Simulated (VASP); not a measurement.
Write the native input for VASP 6.6.1 that does the following.

```yaml
Task: single point
Functional: PBEsol
Potentials_or_basis: VASP PAW PBE potentials, release 64 (Mg, S)
Cutoff: 600 eV
k_mesh: 6 × 6 × 6
Occupations: gaussian, width 0.01 eV
Spin: no spin polarisation
Dipole_correction: no
Further_INCAR_settings: ALGO = Normal; EDIFF = 1e-06; NBANDS = 11
```

The structure of MgS lies in POSCAR:

```
MgS
1.0
   -0.0269348802      2.5901872601      2.5901872601
    2.5901872601     -0.0269348802      2.5901872601
    2.5901872601      2.5901872601     -0.0269348802
Mg S
1 1
Direct
    0.0000000000      0.0000000000      0.0000000000
    0.5000000000      0.5000000000      0.5000000000
```

These files were run (other wordings do the same):

INCAR

```
SYSTEM = MgS
ALGO = Normal
EDIFF = 1E-6
ENCUT = 600
GGA = PS
GGA_COMPAT = .FALSE.
ISIF = 2
ISMEAR = 0
LASPH = .TRUE.
LCHARG = .FALSE.
LREAL = .FALSE.
LWAVE = .FALSE.
NBANDS = 11
NELM = 120
PREC = Accurate
SIGMA = 0.01
```

KPOINTS

```
k-points
0
G
  6 6 6
  0 0 0
```

Potentials or basis: VASP PAW PBE potentials, release 64 (Mg, S).

The run is started by

```bash
$ cat potpaw_PBE.64/Mg/POTCAR potpaw_PBE.64/S/POTCAR > POTCAR
$ mpirun -np 1 vasp_std > vasp.out
```

Results of the run:

```
Pressure               : -1.3 GPa
Band gap on the k mesh : 2.60 eV (least direct gap 3.48 eV)
```

Caveat: the PAW data sets were made with another functional, which shifts forces and pressure a little.

Run time: 14 s on 1 thread of Intel Xeon 8481C, on a shared host, peak memory 0.17 GiB.
